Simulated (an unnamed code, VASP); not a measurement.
# Be2ZnTe3 in VASP and in the unnamed code

Contents of INCAR:

```
SYSTEM = Be2ZnTe3
  PREC = Accurate
  ENCUT = 600
  EDIFF = 1E-6
  ISMEAR = 0
  SIGMA = 0.02
  LREAL = .FALSE.
  LASPH = .TRUE.
  NELM = 60
  ALGO = Normal
  ISIF = 3
  LWAVE = .FALSE.
  LCHARG = .FALSE.
  GGA = PE
  IBRION = 2
  NSW = 100
  EDIFFG = -0.01
```

KPOINTS

```
regular mesh
0
G
  12 12 4
  0 0 0
```

Contents of POSCAR:

```
Be2ZnTe3
1.0
    4.1300143851      0.0000000000      0.0000000000
   -2.0650071925      3.5766973755      0.0000000000
    0.0000000000      0.0000000000     10.1436213271
Be Zn Te
2 1 3
Direct
    0.0000000000      0.0000000000      0.9924403921
    0.3333333333      0.6666666667      0.6741807230
    0.6666666667      0.3333333333      0.3361693569
    0.3333333333      0.6666666667      0.9161364619
    0.6666666667      0.3333333333      0.5980548158
    0.0000000000      0.0000000000      0.2330182504
```

Input for the unnamed code:

```yaml
crystal:
  lattice:
    - [4.1300143851, 0.0, 0.0]
    - [-2.0650071925, 3.5766973755, 0.0]
    - [0.0, 0.0, 10.1436213271]
  atoms:
    - { symbol: Be, position: [0.0, 0.0, 0.9924403921] }
    - { symbol: Be, position: [0.3333333333, 0.6666666667, 0.674180723] }
    - { symbol: Zn, position: [0.6666666667, 0.3333333333, 0.3361693569] }
    - { symbol: Te, position: [0.3333333333, 0.6666666667, 0.9161364619] }
    - { symbol: Te, position: [0.6666666667, 0.3333333333, 0.5980548158] }
    - { symbol: Te, position: [0.0, 0.0, 0.2330182504] }
basis:
  ecutwfc: 420
kpoints:
  mp_grid: { grid: [12, 12, 4] }
hamiltonian:
  xc: pbe
scf:
  occupations: { method: gaussian, width: 0.02 }
output:
  forces: true
  stress: true
  eigenvalues: true
  write_density: true
  write_potential: true
  elf: true
  volumetric_format: npy
relax:
  adjacent_minimum: "off"
  f_tol: 0.01
  max_steps: 80
  cell: { stress_tol: 0.05 }
```

Alike in both runs: task relaxation of cell and atoms; functional PBE; k mesh 12 × 12 × 4; occupations gaussian, width 0.02 eV; no spin polarisation.

|  | VASP | unnamed code |
| --- | --- | --- |
| version | VASP 6.6.1 | unnamed code |
| potentials or method | VASP PAW PBE potentials, release 64 (Be, Zn, Te) | scalar-relativistic, plane waves, PAW |
| plane-wave cutoff (eV) | 600 | 420 |
| valence electrons in the cell | 34 | 64 |

VASP gave:

```
gap on the k mesh at the Fermi level, each at its own relaxed structure (eV)  : 1.86
relaxed volume (Å³/atom)                                                      : 24.98
relaxed length of the cell vector where the two differ most in proportion (Å) : 10.156
```

Q: Which values does the unnamed code return?

A: gap on the k mesh at the Fermi level, each at its own relaxed structure (eV): 1.87; relaxed volume (Å³/atom): 24.93; relaxed length of the cell vector where the two differ most in proportion (Å): 10.146.

VASP's potentials hold 34 valence electrons a cell and the unnamed code's 64, so a difference there can come from the potentials and not from the codes.

Neither program's run includes spin-orbit coupling.

Run times:

|  | VASP | unnamed code |
| --- | --- | --- |
| wall time | not given | 5.8 min |
| run on | 1 core | 1 thread |
| processor | Intel Xeon Platinum 8259CL (Skylake/Cascade Lake) | Intel Xeon at 2.5 GHz (Skylake/Cascade Lake) |
| launch command | `mpirun -np 1 vasp_std > vasp.out` | `dft run input.yaml --threads 1 --pin off --max-ram 2560MiB --backend cpu --events-out ev --progress --plain --runs-dir out` |

Each run was timed once on a host shared with other jobs, which can slow it. The unnamed code's time covers its whole relaxation, of 4 steps. The unnamed code was a development build. These times show the scale of the cost.
